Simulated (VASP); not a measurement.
Here is a VASP 6.6.1 calculation.

Contents of POSCAR:

```
Si
1.0
   -2.6391948715      0.0000000000      0.0000000000
   -1.3195974358     -2.2856098043      0.0000000000
    0.0000000000      0.0000000000     14.4094726067
Si
6
Direct
    0.3333333333      0.3333333333      0.8689707960
    0.3333333333      0.3333333333      0.2370035256
    0.3333333333      0.3333333333      0.5529871608
    0.6666666667      0.6666666667      0.0790117080
    0.6666666667      0.6666666667      0.3949953432
    0.6666666667      0.6666666667      0.7109789784
```

The input INCAR.step1:

```
ALGO     = Normal         # electronic algorithm
EDIFF    = 1E-4           # SCF threshold, eV
ENCUT    = 520            # plane-wave cutoff, eV
GGA      = PE             # functional
ISMEAR   = 0              # smearing method
LASPH    = T              # aspherical terms in the spheres
LCHARG   = F              # write CHGCAR
LREAL    = F              # projectors in reciprocal space
LWAVE    = T              # write WAVECAR
NBANDS   = 21             # bands
NELM     = 60             # most SCF steps
PREC     = Accurate       # precision mode
SIGMA    = 0.15           # smearing width, eV
```

File INCAR.step2:

```
ALGO     = Normal         # electronic algorithm
EDIFF    = 1E-7           # SCF threshold, eV
ENCUT    = 520            # plane-wave cutoff, eV
ISIF     = 2              # what is computed and relaxed
ISMEAR   = 0              # smearing method
ISTART   = 1            
LASPH    = T              # aspherical terms in the spheres
LCHARG   = F              # write CHGCAR
LMIXTAU  = T            
LREAL    = F              # projectors in reciprocal space
LWAVE    = F              # write WAVECAR
METAGGA  = R2SCAN         # meta-GGA
NBANDS   = 21             # bands
NELM     = 60             # most SCF steps
PREC     = Accurate       # precision mode
SIGMA    = 0.15           # smearing width, eV
```

Contents of KPOINTS:

```
k-points
0
Gamma
  25 25 5
```

Potentials or basis: VASP PAW PBE potentials, release 64 (Si).

Run with:

```sh
$ cat potpaw_PBE.64/Si/POTCAR > POTCAR
$ cp INCAR.step1 INCAR
$ mpirun -np 1 vasp_std > vasp.out
$ cp INCAR.step2 INCAR
$ mpirun -np 1 vasp_std > vasp.out
```

Task: Predict the band gap on the k mesh.

Result: Zero (bands 12 and 13 overlap by 12.20 eV).

Task: What does it give for the pressure?

Result: -1.6 GPa.

Forces on the atoms (eV/Å):
```
Si   0.000  0.000  0.170
Si   0.000  0.000 -0.140
Si   0.000  0.000 -0.130
Si   0.000  0.000 -0.170
Si   0.000  0.000  0.130
Si   0.000  0.000  0.140
```

Caveat: the cell differs from its parent crystal (the distance across one plane changed); the PAW data sets were made with another functional, which shifts forces and pressure a little.

Time and hardware: the r2SCAN single point behind this (6 atoms in its input) needed 16 min (wall time) on one MPI rank of Intel Xeon 6975P-C (Granite Rapids). The host was shared, so the time is rough.
